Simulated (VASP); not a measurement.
# ReS (Pm-3m) in VASP: a series of runs

The runs below take ReS through relaxation of cell and atoms, single point, with PBE.

Program: VASP 6.6.1. These are calculated values, not measurements. Logs are shortened: lines on timing, memory, paths and dates and some standing lists are left out, and cuts for length are marked.

### 1 The cell of the first run

Symmetry: Pm-3m, No. 221, cubic system. The conventional cell has a = 2.976 Å, b = 2.976 Å, c = 2.976 Å, α = 90.00°, β = 90.00°, γ = 90.00°. Within 3.4 Å of Re (site symmetry m-3m) lie 8 S at 2.58 Å and 6 Re at 2.98 Å. Within 3.4 Å of S (site symmetry m-3m) lie 8 Re at 2.58 Å and 6 S at 2.98 Å.

### 2 Relaxation of cell and atoms, PBE

INCAR

```
  PREC = Accurate
  ENCUT = 600
  EDIFF = 1E-6
  ISMEAR = 0
  SIGMA = 0.1
  LREAL = F
  LASPH = T
  NELM = 100
  ALGO = Normal
  ISIF = 3
  LWAVE = F
  LCHARG = F
  GGA = PE
  IBRION = 2
  NSW = 100
  EDIFFG = -0.01
```

KPOINTS

```
regular mesh
0
Gamma
  14 14 14
```

POSCAR

```
ReS
1.0
    2.9760799174      0.0000000000      0.0000000000
    0.0000000000      2.9760799174      0.0000000000
    0.0000000000      0.0000000000      2.9760799174
Re S
1 1
Direct
    0.0000000000      0.0000000000      0.0000000000
    0.5000000000      0.5000000000      0.5000000000
```

Potentials or basis: VASP PAW PBE potentials, release 64 (Re, S).

Run with:

```
> cat potpaw_PBE.64/Re/POTCAR potpaw_PBE.64/S/POTCAR > POTCAR
> mpirun -np 1 vasp_std > vasp.out
```

OUTCAR:

```text
PREC = Accurate
   ENCUT = 600
   EDIFF = 1E-6
   ISMEAR = 0
   LREAL = F
   LASPH = T
   NELM = 100
   ISIF = 3
   GGA = PE
   IBRION = 2
   NSW = 100
   EDIFFG = -0.01

 ion  position               nearest neighbor table
   1  0.000  0.000  0.000-   2 2.58   2 2.58   2 2.58   2 2.58   2 2.58   2 2.58   2 2.58   2 2.58

   2  0.500  0.500  0.500-   1 2.58   1 2.58   1 2.58   1 2.58   1 2.58   1 2.58   1 2.58   1 2.58

  LATTYP: Found a simple cubic cell.
 ALAT       =     2.9760799174

  Lattice vectors:

 A1 = (   2.9760799174,   0.0000000000,   0.0000000000)
 A2 = (   0.0000000000,   2.9760799174,   0.0000000000)
 A3 = (   0.0000000000,   0.0000000000,   2.9760799174)

Analysis of symmetry for initial positions (statically):
=====================================================================
 Subroutine PRICEL returns:
 Original cell was already a primitive cell.

 Routine SETGRP: Setting up the symmetry group for a
 simple cubic supercell.

 Subroutine GETGRP returns: Found 48 space group operations
 (whereof 48 operations were pure point group operations)
 out of a pool of 48 trial point group operations.

The static configuration has the point symmetry O_h .

Analysis of symmetry for dynamics (positions and initial velocities):
=====================================================================
 Subroutine PRICEL returns:
 Original cell was already a primitive cell.

 Routine SETGRP: Setting up the symmetry group for a
 simple cubic supercell.

 Subroutine GETGRP returns: Found 48 space group operations
 (whereof 48 operations were pure point group operations)
 out of a pool of 48 trial point group operations.

The dynamic configuration has the point symmetry O_h .

 Subroutine INISYM returns: Found 48 space group operations
 (whereof 48 operations are pure point group operations),
 and found     1 'primitive' translations

----------------------------------------------------------------------------------------

                                     Primitive cell

  volume of cell :      26.3593

  direct lattice vectors                    reciprocal lattice vectors
     2.976079917  0.000000000  0.000000000     0.336012482  0.000000000  0.000000000
     0.000000000  2.976079917  0.000000000     0.000000000  0.336012482  0.000000000
     0.000000000  0.000000000  2.976079917     0.000000000  0.000000000  0.336012482

  length of vectors
     2.976079917  2.976079917  2.976079917     0.336012482  0.336012482  0.336012482

  position of ions in fractional coordinates (direct lattice)
     0.000000000  0.000000000  0.000000000
     0.500000000  0.500000000  0.500000000

  ion indices of the primitive-cell ions
   primitive index   ion index
                 1           1
                 2           2

----------------------------------------------------------------------------------------

 KPOINTS: regular mesh

Automatic generation of k-mesh.
 Grid dimensions read from file:
 generate k-points for:   14   14   14

 Generating k-lattice:

  Cartesian coordinates                     Fractional coordinates (reciprocal lattice)
     0.024000892  0.000000000  0.000000000     0.071428571  0.000000000  0.000000000
     0.000000000  0.024000892  0.000000000     0.000000000  0.071428571  0.000000000
     0.000000000  0.000000000  0.024000892     0.000000000  0.000000000  0.071428571

  Length of vectors
     0.024000892  0.024000892  0.024000892

  Shift w.r.t. Gamma in fractional coordinates (k-lattice)
     0.000000000  0.000000000  0.000000000

 Subroutine IBZKPT returns following result:
 ===========================================

 Found    120 irreducible k-points:

 Following reciprocal coordinates:
            Coordinates               Weight
  0.000000  0.000000  0.000000      1.000000
  0.071429  0.000000  0.000000      6.000000
  0.142857  0.000000  0.000000      6.000000
  0.214286  0.000000  0.000000      6.000000
  0.285714  0.000000  0.000000      6.000000
  0.357143  0.000000  0.000000      6.000000
[... 16 lines left out ...]
  0.285714  0.214286  0.000000     24.000000
  0.357143  0.214286  0.000000     24.000000
 [... further k-points ...]
   k-points           NKPTS =    120   k-points in BZ     NKDIM =    120   number of bands    NBANDS=     10
   number of dos      NEDOS =    301   number of ions     NIONS =      2
   total plane-waves  NPLWV =  13824
   dimension x,y,z NGX =    24 NGY =   24 NGZ =   24
   dimension x,y,z NGXF=    48 NGYF=   48 NGZF=   48
   ions per type =               1   1
   NGX,Y,Z   is equivalent  to a cutoff of  13.41, 13.41, 13.41 a.u.
   NGXF,Y,Z  is equivalent  to a cutoff of  26.81, 26.81, 26.81 a.u.
 SYSTEM =  unknown system
   PREC   = accura    normal or accurate (medium, high low for compatibility)
   ISTART =      0    job   : 0-new  1-cont  2-samecut
   ICHARG =      2    charge: 1-file 2-atom 10-const
   ISPIN  =      1    spin polarized calculation?
   LNONCOLLINEAR =      F non collinear calculations
   LSORBIT =      F    spin-orbit coupling
   LASPH  =      T    aspherical Exc in radial PAW
   ENCUT  =  600.0 eV  44.10 Ry    6.64 a.u.   5.94  5.94  5.94*2*pi/ulx,y,z
   NELM   =    100;   NELMIN=  2; NELMDL= -5     # of ELM steps
   EDIFF  = 0.1E-05   stopping-criterion for ELM
   LREAL  =      F    real-space projection
   EDIFFG = -.1E-01   stopping-criterion for IOM
   NSW    =    100    number of steps for IOM
   IBRION =      2    ionic relax: 0-MD 1-quasi-New 2-CG
   NFREE  =      1    steps in history (QN), initial steepest desc. (CG)
   ISIF   =      3    stress and relaxation
   ISYM   =      2    0-nonsym 1-usesym 2-fastsym
   POTIM  = 0.5000    time-step for ionic-motion
   TEBEG  =    0.0;   TEEND  =   0.0 temperature during run
   PSTRESS=    0.0 pullay stress
   NELECT =      13.0000    total number of electrons
   NUPDOWN=      -1.0000    fix difference up-down
   EMIN   =  10.00;   EMAX   =-10.00  energy-range for DOS
   EFERMI =   0.00;   METHOD = LEGACY
   ISMEAR =     0;   SIGMA  =   0.10  broadening in eV -4-tet -1-fermi 0-gaus
   EFERMI_NEDOS =   21; number of points for ismear=-14 and -15
   IALGO  =     38    algorithm
   IMIX   =      4    mixing-type and parameters
     AMIX     =   0.40;   BMIX     =  1.00
     AMIX_MAG =   1.60;   BMIX_MAG =  1.00
  volume/ion in A,a.u.               =      13.18        88.94
  Fermi-wavevector in a.u.,A,eV,Ry     =   1.293435  2.444238 22.762203  1.672975
  Thomas-Fermi vector in A             =   2.425081
   LORBIT       =      0    0 simple, 1 ext, 2 COOP (PROOUT), +10 PAW based schemes
   GGA     = PE    functional components
   LHFCALC =     F    Hartree Fock is set to
   AEXX    =    0.0000 exact exchange contribution
   IVDW    =     0    specifies the selected vdW correction
   LEPSILON=     F    determine dielectric tensor
   LRPA    =     F    only Hartree local field effects (RPA)
 conjugate gradient relaxation of ions
 non-spin polarized calculation
 Gauss-broadening in eV      SIGMA  =   0.10
  energy-cutoff  :      600.00
  volume of cell :       26.36
 maximum number of plane-waves:       912
 NGX is ok and might be reduce to    24

--------------------------------------- Ionic step        1  -------------------------------------------

 number of electron      13.0000002 magnetization

 Free energy of the ion-electron system (eV)
  ---------------------------------------------------
  ext. energy  EPLUGINS =         0.00000000
  ---------------------------------------------------
  free energy    TOTEN  =       -15.62760911 eV

  energy without entropy =      -15.62109795  energy(sigma->0) =      -15.62435353

------------------------ aborting loop because EDIFF is reached ----------------------------------------

  FORCE on cell =-STRESS in cart. coord.  units (eV):
  Direction    XX          YY          ZZ          XY          YZ          ZX
  --------------------------------------------------------------------------------------
  -------------------------------------------------------------------------------------
  Total        0.1402526      0.1402526      0.1402526     -0.0000000     -0.0000000     -0.0000000
  in kB        8.5248685      8.5248685      8.5248685     -0.0000000     -0.0000000     -0.0000000
  external PRESSURE =       8.5248685 kB  Pullay stress =       0.0000000 kB
[... 57 lines left out ...]
  energy  without entropy=      -15.6202035476  energy(sigma->0) =      -15.62350763

--------------------------------------- Ionic step        3  -------------------------------------------

 number of electron      13.0000002 magnetization

 Free energy of the ion-electron system (eV)
  ---------------------------------------------------
  ext. energy  EPLUGINS =         0.00000000
  ---------------------------------------------------
  free energy    TOTEN  =       -15.62782357 eV

  energy without entropy =      -15.62128160  energy(sigma->0) =      -15.62455258

 E-fermi :  10.8368     XC(G=0): -13.2215

 val. band max:       10.8336871237   @ k =   0.4286   0.2857   0.0714
 cond. band min:      10.8413918497   @ k =   0.0000   0.0000   0.0000
 fundamental gap:      0.0077047260
 Fermi energy:        10.8368210226

 k-point     1 :       0.0000    0.0000    0.0000
  band No.  band energies     occupation
      1      -7.1137      2.00000
      2       5.5791      2.00000
      3       5.5791      2.00000
      4       7.8802      2.00000
      5       7.8802      2.00000
      6       7.8802      2.00000
      7      10.8414      0.94846
      8      10.8414      0.94846
      9      10.8414      0.94846
     10      12.9509      0.00000
[... 287 lines left out ...]
 k-point    24 :       0.3571    0.2143    0.0000
  band No.  band energies     occupation
      1      -5.0606      2.00000
      2       1.7739      2.00000
      3       4.5031      2.00000
      4       6.5318      2.00000
      5       7.2288      2.00000
      6       9.8764      2.00000
      7      11.2594      0.00000
      8      11.7076      0.00000
      9      13.3255      0.00000
     10      16.0367      0.00000

 [... further k-points ...]
[... 5 lines left out ...]
  --------------------------------------------------------------------------------------
  -------------------------------------------------------------------------------------
  Total        0.0022406      0.0022406      0.0022406      0.0000000     -0.0000000      0.0000000
  in kB        0.1357529      0.1357529      0.1357529      0.0000000     -0.0000000      0.0000000
  external PRESSURE =       0.1357529 kB  Pullay stress =       0.0000000 kB
[... 17 lines left out ...]
  FREE ENERGIE OF THE ION-ELECTRON SYSTEM (eV)
  ---------------------------------------------------
  free  energy   TOTEN  =       -15.6278235694 eV

  energy  without entropy=      -15.6212815996  energy(sigma->0) =      -15.62455258

 reached required accuracy - stopping structural energy minimisation
```

Wall time 88 s (1 thread of Oxide Virtual Turin-like, shared host); peak memory 0.15 GiB.

Results:

| Item | Value |
| --- | --- |
| Free energy | -15.6278 eV |
| Relaxed volume | 13.22 Å³/atom |
| Relaxed cell | a = 2.979 Å, b = 2.979 Å, c = 2.979 Å, α = 90.00°, β = 90.00°, γ = 90.00° |
| Space group after relaxing (to 0.1 Å) | Pm-3m (No. 221) |
| Energy gained by relaxing | 0.1 meV/atom |
| Ionic steps | 3 |
| Pressure after relaxing | 0.0 GPa |
| Band gap on the k mesh | zero (an odd number of electrons rules out a gap without spin polarisation) |

The path:
```
step  energy change (eV)  largest force (eV/Å)  pressure (GPa)  volume (Å³)
   1              0.0000                0.0000            0.85        26.36
   2              0.0008                0.0000           -1.74        26.63
   3             -0.0002                0.0000            0.01        26.44
```

Final structure:
```
Re S
1.0
     2.97925    0.00000    0.00000
     0.00000    2.97925    0.00000
     0.00000    0.00000    2.97925
Re S
1 1
Direct
  0.00000 0.00000 0.00000
  0.50000 0.50000 0.50000
```

Caveat: spin-orbit coupling is left out, which moves the levels of the heavy elements; an odd number of electrons without spin polarisation forces a metal; a magnetic or distorted state may lie lower.

### 3 Single point, PBE, collinear spin

INCAR

```
PREC = Accurate ; ENCUT = 520
EDIFF = 1E-6 ; ISMEAR = 0
SIGMA = 0.1 ; LREAL = F
LASPH = T ; NELM = 150
ALGO = Fast ; ISIF = 2
LWAVE = F ; LCHARG = F
ISPIN = 2 ; MAGMOM = 3.5 0
LORBIT = 11 ; LMAXMIX = 4
GGA = PE ; NBANDS = 18
```

KPOINTS is that of step 2.

POSCAR

```
ReS
1.0
    2.9755249437      0.0000000000      0.0000000000
    0.0000000000      2.9755249437      0.0000000000
    0.0000000000      0.0000000000      2.9755249437
Re S
1 1
Direct
    0.0000000000      0.0000000000      0.0000000000
    0.5000000000      0.5000000000      0.5000000000
```

Potentials or basis: VASP PAW PBE potentials, release 64 (Re, S).

Run with:

```
> cat potpaw_PBE.64/Re/POTCAR potpaw_PBE.64/S/POTCAR > POTCAR
> mpirun -np 1 vasp_std > vasp.out
```

OUTCAR:

```text
PREC = Accurate
   ENCUT = 520
   EDIFF = 1E-6
   ISMEAR = 0
   LREAL = F
   LASPH = T
   NELM = 150
   ISIF = 2
   ISPIN = 2
   LORBIT = 11
   GGA = PE

 ion  position               nearest neighbor table
   1  0.000  0.000  0.000-   2 2.58   2 2.58   2 2.58   2 2.58   2 2.58   2 2.58   2 2.58   2 2.58

   2  0.500  0.500  0.500-   1 2.58   1 2.58   1 2.58   1 2.58   1 2.58   1 2.58   1 2.58   1 2.58

  LATTYP: Found a simple cubic cell.
 ALAT       =     2.9755249437

  Lattice vectors:

[... 1227 lines left out ...]
  external PRESSURE =       9.0196776 kB  Pullay stress =       0.0000000 kB

 VOLUME and BASIS-vectors are now :
 -----------------------------------------------------------------------------
  energy-cutoff  :      520.00
  volume of cell :       26.34
      direct lattice vectors                 reciprocal lattice vectors
     2.975524944  0.000000000  0.000000000     0.336075153  0.000000000  0.000000000
     0.000000000  2.975524944  0.000000000     0.000000000  0.336075153  0.000000000
     0.000000000  0.000000000  2.975524944     0.000000000  0.000000000  0.336075153

 POSITION                                       TOTAL-FORCE (eV/Angst)
 -----------------------------------------------------------------------------------
      0.00000      0.00000      0.00000         0.000000      0.000000      0.000000
      1.48776      1.48776      1.48776         0.000000      0.000000      0.000000
 -----------------------------------------------------------------------------------
    total drift:                               -0.000000     -0.000000     -0.000000

  FREE ENERGIE OF THE ION-ELECTRON SYSTEM (eV)
  ---------------------------------------------------
  free  energy   TOTEN  =       -15.6265705775 eV

  energy  without entropy=      -15.6200656455  energy(sigma->0) =      -15.62331811

 total charge

# of ion       s       p       d       tot
------------------------------------------
    1        0.461   0.525   4.954   5.940
    2        1.349   2.223   0.000   3.572
--------------------------------------------------
tot          1.810   2.748   4.954   9.512

 magnetization (x)

# of ion       s       p       d       tot
------------------------------------------
    1       -0.000  -0.000  -0.000  -0.000
    2        0.000   0.000   0.000   0.000
--------------------------------------------------
tot          0.000   0.000  -0.000  -0.000
```

OSZICAR:

```text
N       E                     dE             d eps       ncg     rms          rms(c)
DAV:   1     0.408501136445E+02    0.40850E+02   -0.58438E+03 13590   0.786E+02
DAV:   2    -0.134274012606E+02   -0.54278E+02   -0.48919E+02 14464   0.227E+02
DAV:   3    -0.152344317455E+02   -0.18070E+01   -0.17790E+01 14372   0.486E+01
DAV:   4    -0.152431194117E+02   -0.86877E-02   -0.86582E-02 13958   0.213E+00
DAV:   5    -0.152431786315E+02   -0.59220E-04   -0.59211E-04 12782   0.131E-01    0.333E+01
RMM:   6    -0.156571102816E+02   -0.41393E+00   -0.29540E-01 11232   0.988E+00    0.154E+01
RMM:   7    -0.156407073768E+02    0.16403E-01   -0.20302E-01 13167   0.265E+00    0.928E+00
RMM:   8    -0.156268874726E+02    0.13820E-01   -0.16930E-02 12986   0.135E+00    0.251E+00
RMM:   9    -0.156263803810E+02    0.50709E-03   -0.71203E-03 13315   0.663E-01    0.665E-01
RMM:  10    -0.156265869711E+02   -0.20659E-03   -0.75248E-04 13765   0.172E-01    0.275E-01
RMM:  11    -0.156265506501E+02    0.36321E-04   -0.13371E-04 12700   0.159E-01    0.127E-01
RMM:  12    -0.156265708924E+02   -0.20242E-04   -0.76526E-05 13372   0.726E-02    0.344E-02
RMM:  13    -0.156265705775E+02    0.31484E-06   -0.86743E-06 10516   0.318E-02
   1 F= -.15626571E+02 E0= -.15623318E+02  d E =-.650493E-02  mag=     0.0002
```

stdout:

```text
POSCAR found type information on POSCAR ReS
 POSCAR found :  2 types and       2 ions
 scaLAPACK will be used
 LDA part: xc-table for (Slater+PW92), standard interpolation
 POSCAR, INCAR and KPOINTS ok, starting setup
 FFT: planning ... GRIDC
 FFT: planning ... GRID_SOFT
 FFT: planning ... GRID
 WAVECAR not read
 entering main loop
```

Run time: 2.9 min. Hardware: 1 thread of Oxide Virtual Turin-like, shared host; peak memory 0.18 GiB.

Results:

```yaml
Free_energy: -15.6266 eV
Pressure: 0.9 GPa
Net_moment: 0.00 μB per cell
Valence_electrons_inside_the_program's_atomic_spheres: Re 5.94; S 3.57
```

Caveat: spin-orbit coupling is left out, which moves the levels of the heavy elements.

### 4 Single point, PBE, collinear spin

INCAR

```
SYSTEM = ReS
PREC = Accurate
ENCUT = 520
EDIFF = 1E-7
ISMEAR = 0
SIGMA = 0.1
LREAL = .FALSE.
LASPH = .TRUE.
NELM = 150
ALGO = Normal
ISIF = 2
LWAVE = .FALSE.
LCHARG = .FALSE.
ISPIN = 2
MAGMOM = 2 -2 0 0
LORBIT = 11
LMAXMIX = 4
GGA = PE
NBANDS = 25
```

KPOINTS

```
regular mesh
0
G
  14 14 7
  0 0 0
```

POSCAR

```
ReS
1.0
    2.9755249437      0.0000000000      0.0000000000
    0.0000000000      2.9755249437      0.0000000000
    0.0000000000      0.0000000000      5.9510498874
Re S
2 2
Direct
    1.0000000000      0.0000000000      0.0000000000
    1.0000000000      0.0000000000      0.5000000000
    0.5000000000      0.5000000000      0.2500000000
    0.5000000000      0.5000000000      0.7500000000
```

Run with:

```
> cat potpaw_PBE.64/Re/POTCAR potpaw_PBE.64/S/POTCAR > POTCAR
> mpirun -np 1 vasp_std > vasp.out
```

It took 12 min on 1 thread of Oxide Virtual Turin-like, shared host; peak memory 0.36 GiB.

The run converged. Its results:

* Free energy: -31.2532 eV
* Pressure: 0.9 GPa
* Band gap on the k mesh: zero (filled and empty bands overlap)
* Net moment: 0.00 μB per cell
* Valence electrons inside the program's atomic spheres: Re 5.94; S 3.57

Levels at points of the mesh, in eV from the Fermi level:
Spin up:
| k point | band 9 | band 10 | band 11 | band 12 | band 13 | band 14 | band 15 | band 16 | band 17 | band 18 |
| --- | --- | --- | --- | --- | --- | --- | --- | --- | --- | --- |
| (0.00, 0.00, 0.00) | -2.96 | -2.96 | -2.96 | 0.00 | 0.00 | 0.00 | 0.56 | 1.62 | 2.15 | 3.91 |
| (0.50, 0.00, 0.00) | -4.11 | -2.12 | -2.12 | -1.50 | -0.18 | 0.56 | 1.62 | 2.20 | 3.91 | 3.91 |
| (0.50, 0.50, 0.00) | -2.12 | -2.12 | -1.50 | -0.18 | 2.06 | 2.06 | 2.06 | 2.20 | 2.35 | 2.35 |
Spin down:
```csv
k point,band 11,band 12,band 13,band 14,band 15,band 16
"(0.00, 0.00, 0.00)",-2.96,0.00,0.00,0.00,0.56,1.62
"(0.50, 0.00, 0.00)",-2.12,-1.50,-0.18,0.56,1.62,2.20
"(0.50, 0.50, 0.00)",-1.50,-0.18,2.06,2.06,2.06,2.20
```

Caveat: spin-orbit coupling is left out, which moves the levels of the heavy elements.

### 5 Overview

| task | spin | cell | k mesh | cutoff (eV) | gap on the mesh (eV) | pressure (GPa) | moment (μB) |
| --- | --- | --- | --- | --- | --- | --- | --- |
| relaxation of cell and atoms | off | relaxed from a = 2.976 Å, 2 atoms, atomic positions A | 14 × 14 × 14 | 600 | none | 0.0 | - |
| single point | collinear | a = 2.976 Å, 2 atoms, atomic positions A | 14 × 14 × 14 | 520 | none | 0.9 | 0.00 |
| single point | collinear | a = 2.976, b = 2.976, c = 5.951 Å, 4 atoms, atomic positions B | 14 × 14 × 7 | 520 | none | 0.9 | 0.00 |

Alike in all rows: level PBE; potentials or basis VASP PAW PBE potentials, release 64 (Re, S); smearing gaussian 0.1 eV.

Caveats: spin-orbit coupling is left out, which moves the levels of the heavy elements; an odd number of electrons without spin polarisation forces a metal (at least some runs); a magnetic or distorted state may lie lower (at least some runs).

Absolute energies hang on the potentials; compare differences alone.

The gap in the log of VASP goes by the Fermi energy; the results here count the filled bands.